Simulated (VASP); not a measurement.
# Cu (P6_3/mmc) in VASP: elastic constants with LDA

Aim: the elastic constants of Cu with LDA.

Program: VASP 6.6.1. These are calculated values, not measurements. Logs are shortened: lines on timing, memory, paths and dates and some standing lists are left out, and cuts for length are marked.

### 1 The cell of the first run

Symmetry: P6_3/mmc, No. 194, hexagonal system. Conventional cell: a = 2.464 Å, b = 2.464 Å, c = 4.042 Å, α = 90.00°, β = 90.00°, γ = 120.00°. Cu (site symmetry -6m2) has 12 Cu at 2.46 to 2.47 Å within 3.3 Å.

This isn't the form of Cu at room conditions, which is fcc.

### 2 Elastic constants, LDA

Input file INCAR:

```
PREC     = Accurate       # precision mode
ENCUT    = 600            # plane-wave cutoff, eV
EDIFF    = 1E-8           # SCF threshold, eV
ISMEAR   = -1             # smearing method
SIGMA    = 0.15           # smearing width, eV
LREAL    = F              # projectors in reciprocal space
LASPH    = T              # aspherical terms in the spheres
NELM     = 100            # most SCF steps
ALGO     = Fast           # electronic algorithm
ISIF     = 3              # what is computed and relaxed
LWAVE    = F              # write WAVECAR
LCHARG   = F              # write CHGCAR
NBANDS   = 18             # bands
IBRION   = 6              # ionic algorithm
NFREE    = 2            
POTIM    = 0.015          # step
NSW      = 1              # ionic steps
```

Input file KPOINTS:

```
Automatic mesh
0
Gamma
  18 18 10
```

Input file POSCAR:

```
Cu
1.0
    2.4644896815      0.0000000000      0.0000000000
   -1.2322448408      2.1343106716      0.0000000000
    0.0000000000      0.0000000000      4.0424245063
Cu
2
Direct
    0.3333333333      0.6666666667      0.2500000000
    0.6666666667      0.3333333333      0.7500000000
```

Potentials or basis: VASP PAW LDA potentials, release 64 (Cu).

The run is started by

```sh
cat potpaw_LDA.64/Cu/POTCAR > POTCAR
mpirun -np 1 vasp_std > vasp.out
```

OUTCAR:

```text
PREC = Accurate
   ENCUT = 600
   EDIFF = 1E-8
   ISMEAR = -1
   LREAL = F
   LASPH = T
   NELM = 100
   ISIF = 3
   IBRION = 6
   NFREE = 2
   POTIM = 0.015
   NSW = 1

 ion  position               nearest neighbor table
   1  0.333  0.667  0.250-   2 2.47   2 2.47   2 2.47   2 2.47   2 2.47   2 2.47
   2  0.667  0.333  0.750-   1 2.47   1 2.47   1 2.47   1 2.47   1 2.47   1 2.47

  LATTYP: Found a hexagonal cell.
 ALAT       =     2.4644896815
 C/A-ratio  =     1.6402683836

  Lattice vectors:

 A1 = (   2.4644896815,   0.0000000000,   0.0000000000)
 A2 = (  -1.2322448408,   2.1343106716,   0.0000000000)
 A3 = (   0.0000000000,   0.0000000000,   4.0424245063)

Analysis of symmetry for initial positions (statically):
=====================================================================
 Subroutine PRICEL returns:
 Original cell was already a primitive cell.

 Routine SETGRP: Setting up the symmetry group for a
 hexagonal supercell.

 Subroutine GETGRP returns: Found 24 space group operations
 (whereof 12 operations were pure point group operations)
 out of a pool of 24 trial point group operations.

The static configuration has the point symmetry D_3d.
 The point group associated with its full space group is D_6h.

Analysis of symmetry for dynamics (positions and initial velocities):
=====================================================================
 Subroutine PRICEL returns:
 Original cell was already a primitive cell.

 Routine SETGRP: Setting up the symmetry group for a
 hexagonal supercell.

 Subroutine GETGRP returns: Found 24 space group operations
 (whereof 12 operations were pure point group operations)
 out of a pool of 24 trial point group operations.

The dynamic configuration has the point symmetry D_3d.
 The point group associated with its full space group is D_6h.

 Subroutine INISYM returns: Found 24 space group operations
 (whereof 12 operations are pure point group operations),
 and found     1 'primitive' translations

----------------------------------------------------------------------------------------

                                     Primitive cell

  volume of cell :      21.2631

  direct lattice vectors                    reciprocal lattice vectors
     2.464489681  0.000000000  0.000000000     0.405763517  0.234267676  0.000000000
    -1.232244841  2.134310672  0.000000000     0.000000000  0.468535351  0.000000000
     0.000000000  0.000000000  4.042424506     0.000000000  0.000000000  0.247376296

  length of vectors
     2.464489681  2.464489682  4.042424506     0.468535351  0.468535351  0.247376296

  position of ions in fractional coordinates (direct lattice)
     0.333333333  0.666666667  0.250000000
     0.666666667  0.333333333  0.750000000

  ion indices of the primitive-cell ions
   primitive index   ion index
                 1           1
                 2           2

----------------------------------------------------------------------------------------

 KPOINTS: Automatic mesh

Automatic generation of k-mesh.
 Grid dimensions read from file:
 generate k-points for:   18   18   10

 Generating k-lattice:

  Cartesian coordinates                     Fractional coordinates (reciprocal lattice)
     0.022542418  0.013014871  0.000000000     0.055555556  0.000000000  0.000000000
     0.000000000  0.026029742  0.000000000     0.000000000  0.055555556  0.000000000
     0.000000000  0.000000000  0.024737630     0.000000000  0.000000000  0.100000000

  Length of vectors
     0.026029742  0.026029742  0.024737630

  Shift w.r.t. Gamma in fractional coordinates (k-lattice)
     0.000000000  0.000000000  0.000000000

 Subroutine IBZKPT returns following result:
 ===========================================

 Found    222 irreducible k-points:

[... 67 lines left out ...]
  Fermi-wavevector in a.u.,A,eV,Ry     =   1.655796  3.129001 37.302562  2.741661
  Thomas-Fermi vector in A             =   2.743831
   LORBIT       =      0    0 simple, 1 ext, 2 COOP (PROOUT), +10 PAW based schemes
   GGA     = CA    functional components
   LHFCALC =     F    Hartree Fock is set to
   AEXX    =    0.0000 exact exchange contribution
   IVDW    =     0    specifies the selected vdW correction
   LEPSILON=     F    determine dielectric tensor
   LRPA    =     F    only Hartree local field effects (RPA)
 finite differences with symmetry
 non-spin polarized calculation
 RMM-DIIS sequential band-by-band and
  energy-cutoff  :      600.00
  volume of cell :       21.26
 maximum number of plane-waves:       756
 NGX is ok and might be reduce to    20
   NGX =  9   NGY =  9   NGZ = 17

--------------------------------------- Ionic step        1  -------------------------------------------

 number of electron      21.9999998 magnetization

 Free energy of the ion-electron system (eV)
  ---------------------------------------------------
  ext. energy  EPLUGINS =         0.00000000
  ---------------------------------------------------
  free energy    TOTEN  =        -9.40727738 eV

  energy without entropy =       -9.36001327  energy(sigma->0) =       -9.38364533

------------------------ aborting loop because EDIFF is reached ----------------------------------------

  FORCE on cell =-STRESS in cart. coord.  units (eV):
  Direction    XX          YY          ZZ          XY          YZ          ZX
  --------------------------------------------------------------------------------------
  -------------------------------------------------------------------------------------
  Total        0.7842162      0.7842162      0.7752428     -0.0000000     -0.0000000      0.0000000
  in kB       59.0907963     59.0907963     58.4146486     -0.0000000     -0.0000000      0.0000000
  external PRESSURE =      58.8654137 kB  Pullay stress =       0.0000000 kB
[... 89 lines left out ...]
  FREE ENERGIE OF THE ION-ELECTRON SYSTEM (eV)
  ---------------------------------------------------
  free  energy   TOTEN  =        -9.3902967792 eV

  energy  without entropy=       -9.3430270043  energy(sigma->0) =       -9.36666189

[... ionic steps 4 to 14 ...]

--------------------------------------- Ionic step       15  -------------------------------------------

 number of electron      21.9999997 magnetization

------------------------ aborting loop because EDIFF is reached ----------------------------------------
[... 67 lines left out ...]
--------------------------------------- Ionic step       17  -------------------------------------------

 number of electron      22.0000003 magnetization

 Free energy of the ion-electron system (eV)
  ---------------------------------------------------
  ext. energy  EPLUGINS =         0.00000000
  ---------------------------------------------------
  free energy    TOTEN  =        -9.40619332 eV

  energy without entropy =       -9.35894118  energy(sigma->0) =       -9.38256725

 E-fermi :   8.7140     XC(G=0): -13.7290

 val. band max:        8.6983180841   @ k =   0.4444   0.0000   0.5000
 cond. band min:       8.7194214984   @ k =   0.3333   0.0556   0.4000
 fundamental gap:      0.0211034143
 Fermi energy:         8.7140345078

 k-point     1 :       0.0000    0.0000    0.0000
  band No.  band energies     occupation
      1      -1.4457      2.00000
      2       2.9669      2.00000
      3       5.2851      2.00000
      4       5.3753      2.00000
      5       5.3753      2.00000
      6       5.6174      2.00000
[... 481 lines left out ...]
      5       5.2329      2.00000
      6       5.4073      2.00000
[... 10 lines left out ...]
     17      21.9397      0.00000
     18      28.6191      0.00000

 [... further k-points ...]

------------------------ aborting loop because EDIFF is reached ----------------------------------------

  FORCE on cell =-STRESS in cart. coord.  units (eV):
  Direction    XX          YY          ZZ          XY          YZ          ZX
  --------------------------------------------------------------------------------------
  -------------------------------------------------------------------------------------
  Total        0.7916315      0.7916315      0.7868488     -0.0000000      0.0000000     -0.0000000
  in kB       59.6495391     59.6495391     59.2891632     -0.0000000      0.0000000     -0.0000000
  external PRESSURE =      59.5294138 kB  Pullay stress =       0.0000000 kB
[... 17 lines left out ...]
  FREE ENERGIE OF THE ION-ELECTRON SYSTEM (eV)
  ---------------------------------------------------
  free  energy   TOTEN  =        -9.4061933157 eV

  energy  without entropy=       -9.3589411818  energy(sigma->0) =       -9.38256725

 INTERNAL STRAIN TENSORS FROM STRAINED CELLS
 ============================================

 INTERNAL STRAIN TENSOR FOR ION    1 for displacements in x,y,z  (eV/Angst):
          X           Y           Z          XY          YZ          ZX
  --------------------------------------------------------------------------------
  x     0.00000    -0.00000     0.00000    -2.14508     0.00000     0.00000
  y    -2.14858     2.14219    -0.00000    -0.00006    -0.00029    -0.00001
  z    -0.00000     0.00000     0.00000     0.00000    -0.00223     0.00000

 INTERNAL STRAIN TENSORS FROM DISPLACED ATOMS
 ============================================

 INTERNAL STRAIN TENSOR FOR ION    1 for displacements in x,y,z  (eV/Angst):
          X           Y           Z          XY          YZ          ZX
  --------------------------------------------------------------------------------
  x     0.00000    -0.00000     0.00000    -2.15145     0.00000     0.00000
  y    -2.15145     2.15145     0.00000    -0.00000     0.00000     0.00000
  z    -0.00000    -0.00000     0.00000    -0.00000     0.00000     0.00000

 INTERNAL STRAIN TENSOR FOR ION    2 for displacements in x,y,z  (eV/Angst):
          X           Y           Z          XY          YZ          ZX
  --------------------------------------------------------------------------------
  x    -0.00000     0.00000    -0.00000     2.15145     0.00000     0.00000
  y     2.15145    -2.15145     0.00000     0.00000     0.00000     0.00000
  z     0.00000     0.00000    -0.00000     0.00000     0.00000     0.00000

 Eigenvectors and eigenvalues of the dynamical matrix
 ----------------------------------------------------

   1 f  =    8.628783 THz    54.216240 2PiTHz  287.825204 cm-1    35.685761 meV
             X         Y         Z           dx          dy          dz
     -0.000000  1.422874  1.010606     0.000000    0.000000   -0.707107
      1.232245  0.711437  3.031818     0.000000    0.000000    0.707107
[... 16 lines left out ...]
   5 f  =    0.000000 THz     0.000000 2PiTHz    0.000000 cm-1     0.000000 meV
             X         Y         Z           dx          dy          dz
     -0.000000  1.422874  1.010606     0.000000    0.000000    0.707107
      1.232245  0.711437  3.031818     0.000000    0.000000    0.707107

   6 f/i=    0.000000 THz     0.000000 2PiTHz    0.000001 cm-1     0.000000 meV
             X         Y         Z           dx          dy          dz
     -0.000000  1.422874  1.010606    -0.632038    0.317061    0.000000
      1.232245  0.711437  3.031818    -0.632038    0.317061    0.000000

--------------------------------------------------------------------------------------------------------

 ELASTIC MODULI CONTR FROM IONIC RELAXATION (kBar)
 Direction    XX          YY          ZZ          XY          YZ          ZX
 --------------------------------------------------------------------------------
 XX        -207.5517    207.5517     -0.0000      0.0000      0.0000      0.0000
 YY         207.5517   -207.5517      0.0000      0.0000      0.0000      0.0000
 ZZ          -0.0000     -0.0000     -0.0000      0.0000      0.0000      0.0000
 XY           0.0000      0.0000      0.0000   -207.5517      0.0000      0.0000
 YZ           0.0000      0.0000      0.0000      0.0000      0.0000      0.0000
 ZX           0.0000      0.0000      0.0000      0.0000      0.0000      0.0000
 --------------------------------------------------------------------------------

 TOTAL ELASTIC MODULI (kBar)
 Direction    XX          YY          ZZ          XY          YZ          ZX
 --------------------------------------------------------------------------------
 XX        3035.4794   1869.1141   1294.1047     -0.0000      0.0000     -0.0000
 YY        1869.1141   3035.4794   1294.1047     -0.0000     -0.0000      0.0000
 ZZ        1294.1047   1294.1047   3568.5717     -0.0000      0.0000      0.0000
 XY          -0.0000     -0.0000     -0.0000    583.1826     -0.0000      0.0000
 YZ           0.0000     -0.0000      0.0000      0.0000    529.4334     -0.0000
 ZX           0.0000      0.0000      0.0000      0.0000     -0.0000    529.4334
 --------------------------------------------------------------------------------
```

It took 70 min on 1 thread of Oxide Virtual Turin-like, shared host; peak memory 0.72 GiB.

Results:

* Voigt bulk modulus: 212 GPa
* Highest phonon frequency at Γ: 288 cm⁻¹

Phonon frequencies in cm⁻¹ (negative: imaginary):
```
              q point        frequencies
(0.000, 0.000, 0.000)  0 0 0 120 120 288
```

Elastic tensor in Voigt notation (GPa, in the Cartesian axes of the cell as first typed):
```
309 193 135   0   0   0
193 309 135   0   0   0
135 135 363   0   0   0
  0   0   0  53   0   0
  0   0   0   0  53   0
  0   0   0   0   0  58
```

Clamped-ion elastic tensor (GPa):
```
330 172 135   0   0   0
172 330 135   0   0   0
135 135 363   0   0   0
  0   0   0  53   0   0
  0   0   0   0  53   0
  0   0   0   0   0  79
```

On the elastic constants: the cell is under a pressure of 5.9 GPa, the mean of the first three numbers on OUTCAR's first "in kB" line. By the convention of its IBRION = 6 tables, VASP leaves the pressure out of the nine constants of the upper-left block (C11, C12, …, C33). The slopes of stress against strain, which give the moduli and decide stability, include it. So 5.9 GPa was added to those nine, and the others, such as C44, are unchanged. That makes C11 309 GPa in place of 304, and the Voigt bulk modulus 212 GPa in place of 206. The table in the OUTCAR excerpt is as VASP printed it.

Caveat: the cell is under stress, which shifts elastic constants.
